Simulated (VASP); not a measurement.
# K2BePtF6 (Fm-3m) in VASP: notebook

K2BePtF6 is run at these levels: PBE, r2SCAN; tasks: single point.

Everything below comes from runs of VASP 6.6.1. Logs are shortened: lines on timing, memory, paths and dates and some standing lists are left out, and cuts for length are marked.

## 1. The cell of the first run

It takes space group Fm-3m (No. 225, cubic). Conventional cell: a = 8.078 Å, b = 8.078 Å, c = 8.078 Å, α = 90.00°, β = 90.00°, γ = 90.00°. K (site symmetry -43m) has 12 F at 2.86 Å and 4 Pt at 3.50 Å and 4 Be at 3.50 Å within 3.8 Å. Within 2.5 Å of F (site symmetry 4mm) lie 1 Pt at 1.92 Å and 1 Be at 2.12 Å. Within 2.5 Å of Pt (site symmetry m-3m) lie 6 F at 1.92 Å. Within 2.8 Å of Be (site symmetry m-3m) lie 6 F at 2.12 Å.

## 2. Single point, PBE

INCAR

```
PREC = Accurate
ENCUT = 520
EDIFF = 1E-6
ISMEAR = -5
SIGMA = 0.1
LREAL = F
LASPH = T
NELM = 100
ALGO = Normal
ISIF = 2
LWAVE = F
LCHARG = F
GGA = PE
NBANDS = 47
```

KPOINTS

```
Automatic mesh
0
Gamma
  4 4 4
```

POSCAR

```
K2BePtF6
1.0
    0.0000000000      4.0389340000      4.0389340000
    4.0389340000      0.0000000000      4.0389340000
    4.0389340000      4.0389340000      0.0000000000
K F Pt Be
2 6 1 1
Direct
    0.2500000000      0.2500000000      0.2500000000
    0.7500000000      0.7500000000      0.7500000000
    0.7620000000      0.2380000000      0.2380000000
    0.2380000000      0.7620000000      0.2380000000
    0.2380000000      0.7620000000      0.7620000000
    0.7620000000      0.2380000000      0.7620000000
    0.2380000000      0.2380000000      0.7620000000
    0.7620000000      0.7620000000      0.2380000000
    0.0000000000      0.0000000000      0.0000000000
    0.5000000000      0.5000000000      0.5000000000
```

Potentials or basis: VASP PAW PBE potentials, release 64 (K_sv, F, Pt, Be).

Command:

```bash
$ cat potpaw_PBE.64/K_sv/POTCAR potpaw_PBE.64/F/POTCAR potpaw_PBE.64/Pt/POTCAR potpaw_PBE.64/Be/POTCAR > POTCAR
$ mpirun -np 1 vasp_std > vasp.out
```

OUTCAR:

```text
PREC = Accurate
   ENCUT = 520
   EDIFF = 1E-6
   ISMEAR = -5
   LREAL = F
   LASPH = T
   NELM = 100
   ISIF = 2
   GGA = PE

 ion  position               nearest neighbor table
   1  0.250  0.250  0.250-   3 2.86   6 2.86   8 2.86   4 2.86   5 2.86   8 2.86   5 2.86   6 2.86
                             7 2.86   3 2.86   4 2.86   7 2.86   9 3.50   9 3.50   9 3.50   9 3.50
   2  0.750  0.750  0.750-   5 2.86   6 2.86   8 2.86   3 2.86   4 2.86   8 2.86   3 2.86   6 2.86
                             7 2.86   4 2.86   5 2.86   7 2.86   9 3.50   9 3.50   9 3.50   9 3.50
   3  0.762  0.238  0.238-   9 1.92  10 2.12   1 2.86   2 2.86   2 2.86   1 2.86
   4  0.238  0.762  0.238-   9 1.92  10 2.12   1 2.86   2 2.86   2 2.86   1 2.86
   5  0.238  0.762  0.762-   9 1.92  10 2.12   2 2.86   2 2.86   1 2.86   1 2.86
   6  0.762  0.238  0.762-   9 1.92  10 2.12   2 2.86   2 2.86   1 2.86   1 2.86
   7  0.238  0.238  0.762-   9 1.92  10 2.12   1 2.86   2 2.86   2 2.86   1 2.86
   8  0.762  0.762  0.238-   9 1.92  10 2.12   2 2.86   2 2.86   1 2.86   1 2.86
   9  0.000  0.000  0.000-   3 1.92   4 1.92   5 1.92   6 1.92   7 1.92   8 1.92   2 3.50   2 3.50
                             2 3.50   1 3.50   1 3.50   1 3.50   2 3.50   1 3.50
  10  0.500  0.500  0.500-   3 2.12   4 2.12   5 2.12   6 2.12   7 2.12   8 2.12

  LATTYP: Found a face centered cubic cell.
 ALAT       =     8.0778680000

  Lattice vectors:

 A1 = (   0.0000000000,   4.0389340000,   4.0389340000)
 A2 = (   4.0389340000,   0.0000000000,   4.0389340000)
 A3 = (   4.0389340000,   4.0389340000,   0.0000000000)

Analysis of symmetry for initial positions (statically):
=====================================================================
 Subroutine PRICEL returns:
 Original cell was already a primitive cell.

 Routine SETGRP: Setting up the symmetry group for a
 face centered cubic supercell.

 Subroutine GETGRP returns: Found 48 space group operations
 (whereof 48 operations were pure point group operations)
 out of a pool of 48 trial point group operations.

The static configuration has the point symmetry O_h .

Analysis of symmetry for dynamics (positions and initial velocities):
=====================================================================
 Subroutine PRICEL returns:
 Original cell was already a primitive cell.

 Routine SETGRP: Setting up the symmetry group for a
 face centered cubic supercell.

 Subroutine GETGRP returns: Found 48 space group operations
 (whereof 48 operations were pure point group operations)
 out of a pool of 48 trial point group operations.

The dynamic configuration has the point symmetry O_h .

 Subroutine INISYM returns: Found 48 space group operations
 (whereof 48 operations are pure point group operations),
 and found     1 'primitive' translations

----------------------------------------------------------------------------------------

                                     Primitive cell

  volume of cell :     131.7742

  direct lattice vectors                    reciprocal lattice vectors
     0.000000000  4.038934000  4.038934000    -0.123795041  0.123795041  0.123795041
     4.038934000  0.000000000  4.038934000     0.123795041 -0.123795041  0.123795041
     4.038934000  4.038934000  0.000000000     0.123795041  0.123795041 -0.123795041

  length of vectors
     5.711915240  5.711915240  5.711915240     0.214419301  0.214419301  0.214419301

  position of ions in fractional coordinates (direct lattice)
     0.250000000  0.250000000  0.250000000
     0.750000000  0.750000000  0.750000000
     0.762000000  0.238000000  0.238000000
     0.238000000  0.762000000  0.238000000
     0.238000000  0.762000000  0.762000000
     0.762000000  0.238000000  0.762000000
     0.238000000  0.238000000  0.762000000
     0.762000000  0.762000000  0.238000000
     0.000000000  0.000000000  0.000000000
     0.500000000  0.500000000  0.500000000

  ion indices of the primitive-cell ions
   primitive index   ion index
                 1           1
                 2           2
                 3           3
                 4           4
                 5           5
                 6           6
                 7           7
                 8           8
                 9           9
                10          10

----------------------------------------------------------------------------------------

 KPOINTS: Automatic mesh

Automatic generation of k-mesh.
 Grid dimensions read from file:
 generate k-points for:    4    4    4

 Generating k-lattice:

  Cartesian coordinates                     Fractional coordinates (reciprocal lattice)
    -0.030948760  0.030948760  0.030948760     0.250000000  0.000000000  0.000000000
     0.030948760 -0.030948760  0.030948760     0.000000000  0.250000000  0.000000000
     0.030948760  0.030948760 -0.030948760     0.000000000  0.000000000  0.250000000

  Length of vectors
     0.053604825  0.053604825  0.053604825

  Shift w.r.t. Gamma in fractional coordinates (k-lattice)
     0.000000000  0.000000000  0.000000000

 TETIRR: Found      9 inequivalent tetrahedra from      384

 Subroutine IBZKPT returns following result:
 ===========================================

 Found      8 irreducible k-points:

 Following reciprocal coordinates:
            Coordinates               Weight
  0.000000  0.000000  0.000000      1.000000
  0.250000  0.000000  0.000000      8.000000
  0.500000  0.000000  0.000000      4.000000
  0.250000  0.250000  0.000000      6.000000
  0.500000  0.250000  0.000000     24.000000
 -0.250000  0.250000  0.000000     12.000000
  0.500000  0.500000  0.000000      3.000000
 -0.250000  0.500000  0.250000      6.000000
   k-points           NKPTS =      8   k-points in BZ     NKDIM =      8   number of bands    NBANDS=     47
   number of dos      NEDOS =    301   number of ions     NIONS =     10
   total plane-waves  NPLWV =  74088
   dimension x,y,z NGX =    42 NGY =   42 NGZ =   42
   dimension x,y,z NGXF=    84 NGYF=   84 NGZF=   84
   ions per type =               2   6   1   1
   NGX,Y,Z   is equivalent  to a cutoff of  12.22, 12.22, 12.22 a.u.
   NGXF,Y,Z  is equivalent  to a cutoff of  24.45, 24.45, 24.45 a.u.
 SYSTEM =  unknown system
   PREC   = accura    normal or accurate (medium, high low for compatibility)
   ISTART =      0    job   : 0-new  1-cont  2-samecut
   ICHARG =      2    charge: 1-file 2-atom 10-const
   ISPIN  =      1    spin polarized calculation?
   LNONCOLLINEAR =      F non collinear calculations
   LSORBIT =      F    spin-orbit coupling
   LASPH  =      T    aspherical Exc in radial PAW
   ENCUT  =  520.0 eV  38.22 Ry    6.18 a.u.  10.62 10.62 10.62*2*pi/ulx,y,z
   NELM   =    100;   NELMIN=  2; NELMDL= -5     # of ELM steps
   EDIFF  = 0.1E-05   stopping-criterion for ELM
   LREAL  =      F    real-space projection
   EDIFFG = 0.1E-04   stopping-criterion for IOM
   NSW    =      0    number of steps for IOM
   IBRION =     -1    ionic relax: 0-MD 1-quasi-New 2-CG
   NFREE  =      0    steps in history (QN), initial steepest desc. (CG)
   ISIF   =      2    stress and relaxation
   ISYM   =      2    0-nonsym 1-usesym 2-fastsym
   POTIM  = 0.5000    time-step for ionic-motion
   TEBEG  =    0.0;   TEEND  =   0.0 temperature during run
   PSTRESS=    0.0 pullay stress
   NELECT =      72.0000    total number of electrons
   NUPDOWN=      -1.0000    fix difference up-down
   EMIN   =  10.00;   EMAX   =-10.00  energy-range for DOS
   EFERMI =   0.00;   METHOD = LEGACY
   ISMEAR =    -5;   SIGMA  =   0.10  broadening in eV -4-tet -1-fermi 0-gaus
   EFERMI_NEDOS =   21; number of points for ismear=-14 and -15
   IALGO  =     38    algorithm
   IMIX   =      4    mixing-type and parameters
     AMIX     =   0.40;   BMIX     =  1.00
     AMIX_MAG =   1.60;   BMIX_MAG =  1.00
  volume/ion in A,a.u.               =      13.18        88.93
  Fermi-wavevector in a.u.,A,eV,Ry     =   1.338368  2.529149 24.371152  1.791229
  Thomas-Fermi vector in A             =   2.466844
   LORBIT       =      0    0 simple, 1 ext, 2 COOP (PROOUT), +10 PAW based schemes
   GGA     = PE    functional components
   LHFCALC =     F    Hartree Fock is set to
   AEXX    =    0.0000 exact exchange contribution
   IVDW    =     0    specifies the selected vdW correction
   LEPSILON=     F    determine dielectric tensor
   LRPA    =     F    only Hartree local field effects (RPA)
 non-spin polarized calculation
 Fermi weights with tetrahedron method with Bloechl corrections
  energy-cutoff  :      520.00
  volume of cell :      131.77
 maximum number of plane-waves:      3582
   NGX = 21   NGY = 21   NGZ = 21

 number of electron      71.9999940 magnetization

 Free energy of the ion-electron system (eV)
  ---------------------------------------------------
  ext. energy  EPLUGINS =         0.00000000
  ---------------------------------------------------
  free energy    TOTEN  =       -39.13165786 eV

  energy without entropy =      -39.13165786  energy(sigma->0) =      -39.13165786

 E-fermi :   5.0479     XC(G=0):  -9.8260

 val. band max:        5.2693015048   @ k =   0.2500   0.0000   0.0000
 cond. band min:       4.9707990963   @ k =  -0.2500   0.2500   0.0000
 fundamental gap:     -0.2985024085
 Fermi energy:         5.0479459006

 k-point     1 :       0.0000    0.0000    0.0000
  band No.  band energies     occupation
      1     -26.7207      2.00000
      2     -26.6673      2.00000
      3     -21.7563      2.00000
      4     -21.2451      2.00000
      5     -21.2451      2.00000
      6     -21.1309      2.00000
[... 39 lines left out ...]
     46      11.5612      0.00000
     47      11.5614      0.00000

 k-point     2 :       0.2500    0.0000    0.0000
  band No.  band energies     occupation
      1     -26.7102      2.00000
      2     -26.6727      2.00000
      3     -21.7184      2.00000
      4     -21.2838      2.00000
      5     -21.2838      2.00000
      6     -21.1971      2.00000
[... 292 lines left out ...]
 k-point     8 :      -0.2500    0.5000    0.2500
  band No.  band energies     occupation
      1     -26.6872      2.00000
      2     -26.6872      2.00000
      3     -21.6410      2.00000
      4     -21.4154      2.00000
      5     -21.2816      2.00000
      6     -21.1385      2.00000
[... 39 lines left out ...]
     46      10.9482      0.00000
     47      11.4944      0.00000

------------------------ aborting loop because EDIFF is reached ----------------------------------------

  FORCE on cell =-STRESS in cart. coord.  units (eV):
  Direction    XX          YY          ZZ          XY          YZ          ZX
  --------------------------------------------------------------------------------------
  -------------------------------------------------------------------------------------
  Total       16.7726103     16.7726103     16.7726103      0.0000000      0.0000000      0.0000000
  in kB      203.9299324    203.9299324    203.9299324      0.0000000      0.0000000      0.0000000
  external PRESSURE =     203.9299324 kB  Pullay stress =       0.0000000 kB

 VOLUME and BASIS-vectors are now :
 -----------------------------------------------------------------------------
  energy-cutoff  :      520.00
  volume of cell :      131.77
      direct lattice vectors                 reciprocal lattice vectors
     0.000000000  4.038934000  4.038934000    -0.123795041  0.123795041  0.123795041
     4.038934000  0.000000000  4.038934000     0.123795041 -0.123795041  0.123795041
     4.038934000  4.038934000  0.000000000     0.123795041  0.123795041 -0.123795041

 POSITION                                       TOTAL-FORCE (eV/Angst)
 -----------------------------------------------------------------------------------
      2.01947      2.01947      2.01947         0.000000      0.000000      0.000000
      6.05840      6.05840      6.05840        -0.000000      0.000000      0.000000
      1.92253      4.03893      4.03893         5.160896      0.000000      0.000000
      4.03893      1.92253      4.03893         0.000000      5.160896      0.000000
      6.15534      4.03893      4.03893        -5.160896      0.000000      0.000000
      4.03893      6.15534      4.03893         0.000000     -5.160896      0.000000
      4.03893      4.03893      1.92253         0.000000      0.000000      5.160896
      4.03893      4.03893      6.15534         0.000000      0.000000     -5.160896
      0.00000      0.00000      0.00000         0.000000      0.000000      0.000000
      4.03893      4.03893      4.03893         0.000000      0.000000      0.000000
 -----------------------------------------------------------------------------------
    total drift:                                0.000000      0.000000      0.000000

  FREE ENERGIE OF THE ION-ELECTRON SYSTEM (eV)
  ---------------------------------------------------
  free  energy   TOTEN  =       -39.1316578622 eV

  energy  without entropy=      -39.1316578622  energy(sigma->0) =      -39.13165786
```

Run time: 75 s. Hardware: 1 thread of Intel Xeon Platinum 8375C at 2.90GHz (Ice Lake), shared host; peak memory 0.28 GiB.

What came out:

```yaml
Free_energy: -39.1317 eV
Pressure: 20.4 GPa
Largest_force: 5.161 eV/Å
Band_gap_on_the_k_mesh: zero (bands 36 and 37 overlap by 0.30 eV)
```

Forces in eV/Å, atoms in the order of the input:
```
K    0.000  0.000  0.000
K    0.000  0.000  0.000
F    5.161  0.000  0.000
F    0.000  5.161  0.000
F   -5.161  0.000  0.000
F    0.000 -5.161  0.000
F    0.000  0.000  5.161
F    0.000  0.000 -5.161
Pt   0.000  0.000  0.000
Be   0.000  0.000  0.000
```

Levels at points of the mesh, in eV from the Fermi level:
| k point | band 33 | band 34 | band 35 | band 36 | band 37 | band 38 | band 39 | band 40 |
| --- | --- | --- | --- | --- | --- | --- | --- | --- |
| (0.00, 0.00, 0.00) | -3.08 | -3.08 | -3.08 | -0.46 | 0.59 | 0.59 | 3.12 | 3.12 |
| (0.50, 0.00, 0.00) | -3.03 | -2.94 | -2.94 | -0.06 | -0.06 | 1.27 | 2.24 | 4.41 |
| (0.50, 0.50, 0.00) | -3.11 | -2.78 | -2.78 | -1.39 | 0.62 | 2.98 | 3.18 | 3.96 |

Caveat: the cell stands under pressure; spin-orbit coupling is left out, which moves the levels of the heavy elements; forces of over 1 eV/Å act on the atoms, so gaps and moduli don't describe the material at rest; tetrahedron occupations give inexact forces and stress in metals.

## 3. Single point, r2SCAN

POSCAR is that of step 2.

INCAR.step1

```
PREC     = Accurate       # precision mode
ENCUT    = 520            # plane-wave cutoff, eV
ISMEAR   = -5             # smearing method
SIGMA    = 0.1            # smearing width, eV
LREAL    = F              # projectors in reciprocal space
LASPH    = T              # aspherical terms in the spheres
NELM     = 80             # most SCF steps
NBANDS   = 47             # bands
GGA      = PE             # functional
ALGO     = Normal         # electronic algorithm
EDIFF    = 1E-4           # SCF threshold, eV
LWAVE    = T              # write WAVECAR
LCHARG   = F              # write CHGCAR
```

INCAR.step2

```
PREC     = Accurate       # precision mode
ENCUT    = 520            # plane-wave cutoff, eV
EDIFF    = 1E-6           # SCF threshold, eV
ISMEAR   = -5             # smearing method
SIGMA    = 0.1            # smearing width, eV
LREAL    = F              # projectors in reciprocal space
LASPH    = T              # aspherical terms in the spheres
NELM     = 80             # most SCF steps
ALGO     = Normal         # electronic algorithm
ISIF     = 2              # what is computed and relaxed
LWAVE    = F              # write WAVECAR
LCHARG   = T              # write CHGCAR
METAGGA  = R2SCAN         # meta-GGA
LMIXTAU  = T            
LELF     = T              # ELF
LVHAR    = T            
NBANDS   = 47             # bands
ISTART   = 1
```

KPOINTS

```
regular mesh
0
Gamma
  4 4 4
```

Potentials or basis: VASP PAW PBE potentials, release 64 (K_sv, F, Pt, Be).

Command:

```bash
$ cat potpaw_PBE.64/K_sv/POTCAR potpaw_PBE.64/F/POTCAR potpaw_PBE.64/Pt/POTCAR potpaw_PBE.64/Be/POTCAR > POTCAR
$ cp INCAR.step1 INCAR
$ mpirun -np 1 vasp_std > vasp.out
$ cp INCAR.step2 INCAR
$ mpirun -np 1 vasp_std > vasp.out
```

Run time: 4.4 min. Hardware: 1 thread of Intel Xeon Platinum 8375C at 2.90GHz (Ice Lake), shared host; peak memory 0.31 GiB.

It converged, with:

| Quantity | Value |
| --- | --- |
| Free energy | -104.7485 eV |
| Pressure | 17.4 GPa |
| Largest force | 5.383 eV/Å |
| Band gap on the k mesh | zero (bands 36 and 37 overlap by 0.29 eV) |

Forces in eV/Å, atoms in the order of the input:
```
K    0.000  0.000  0.000
K    0.000  0.000  0.000
F    5.383  0.000  0.000
F    0.000  5.383  0.000
F   -5.383  0.000  0.000
F    0.000 -5.383  0.000
F    0.000  0.000  5.383
F    0.000  0.000 -5.383
Pt   0.000  0.000  0.000
Be   0.000  0.000  0.000
```

Levels at points of the mesh, in eV from the Fermi level:
| k point | band 33 | band 34 | band 35 | band 36 | band 37 | band 38 | band 39 | band 40 |
| --- | --- | --- | --- | --- | --- | --- | --- | --- |
| (0.00, 0.00, 0.00) | -3.44 | -3.44 | -3.44 | -0.28 | 0.56 | 0.56 | 3.43 | 3.43 |
| (0.50, 0.00, 0.00) | -3.39 | -3.30 | -3.30 | -0.07 | -0.07 | 1.50 | 2.49 | 4.71 |
| (0.50, 0.50, 0.00) | -3.46 | -3.16 | -3.16 | -1.36 | 0.59 | 3.18 | 3.41 | 4.36 |

Caveat: the cell stands under pressure; the PAW data sets were made with another functional, which shifts forces and pressure a little; spin-orbit coupling is left out, which moves the levels of the heavy elements; tetrahedron occupations give inexact forces and stress in metals.

## 4. Single point, r2SCAN

POSCAR is that of step 3.

INCAR.step1

```
SYSTEM = K2BePtF6
PREC = Accurate
ENCUT = 520
ISMEAR = -5
SIGMA = 0.1
LREAL = .FALSE.
LASPH = .TRUE.
NELM = 60
NBANDS = 47
GGA = PE
ALGO = Normal
EDIFF = 1E-4
LWAVE = .TRUE.
LCHARG = .FALSE.
```

INCAR.step2

```
SYSTEM = K2BePtF6
PREC = Accurate
ENCUT = 520
EDIFF = 1E-6
ISMEAR = -5
SIGMA = 0.1
LREAL = .FALSE.
LASPH = .TRUE.
NELM = 60
ALGO = Normal
ISIF = 2
LWAVE = .FALSE.
LCHARG = .TRUE.
METAGGA = R2SCAN
LMIXTAU = .TRUE.
LELF = .TRUE.
LVHAR = .TRUE.
NBANDS = 47
ISTART = 1
```

KPOINTS

```
Automatic mesh
0
G
  4 4 4
  0 0 0
```

Command:

```bash
$ cat potpaw_PBE.64/K_sv/POTCAR potpaw_PBE.64/F/POTCAR potpaw_PBE.64/Pt/POTCAR potpaw_PBE.64/Be/POTCAR > POTCAR
$ cp INCAR.step1 INCAR
$ mpirun -np 1 vasp_std > vasp.out
$ cp INCAR.step2 INCAR
$ mpirun -np 1 vasp_std > vasp.out
```

Run time: 4.7 min. Hardware: 1 thread of Intel Xeon Platinum 8375C at 2.90GHz (Ice Lake), shared host; peak memory 0.31 GiB.

Results (log left out):

| Property | Result |
| --- | --- |
| Free energy | -104.7485 eV |
| Pressure | 17.4 GPa |
| Largest force | 5.383 eV/Å |
| Band gap on the k mesh | zero (bands 36 and 37 overlap by 0.29 eV) |

Forces in eV/Å, atoms in the order of the input:
```
K    0.000  0.000  0.000
K    0.000  0.000  0.000
F    5.383  0.000  0.000
F    0.000  5.383  0.000
F   -5.383  0.000  0.000
F    0.000 -5.383  0.000
F    0.000  0.000  5.383
F    0.000  0.000 -5.383
Pt   0.000  0.000  0.000
Be   0.000  0.000  0.000
```

Levels at points of the mesh, in eV from the Fermi level:
| k point | band 32 | band 33 | band 34 | band 35 | band 36 | band 37 | band 38 | band 39 | band 40 | band 41 |
| --- | --- | --- | --- | --- | --- | --- | --- | --- | --- | --- |
| (0.00, 0.00, 0.00) | -7.16 | -3.44 | -3.44 | -3.44 | -0.28 | 0.56 | 0.56 | 3.43 | 3.43 | 3.43 |
| (0.50, 0.00, 0.00) | -7.37 | -3.39 | -3.30 | -3.30 | -0.07 | -0.07 | 1.50 | 2.49 | 4.71 | 4.71 |
| (0.50, 0.50, 0.00) | -7.18 | -3.46 | -3.16 | -3.16 | -1.36 | 0.59 | 3.18 | 3.41 | 4.36 | 4.36 |

Caveat: the cell stands under pressure; the PAW data sets were made with another functional, which shifts forces and pressure a little; spin-orbit coupling is left out, which moves the levels of the heavy elements; tetrahedron occupations give inexact forces and stress in metals.
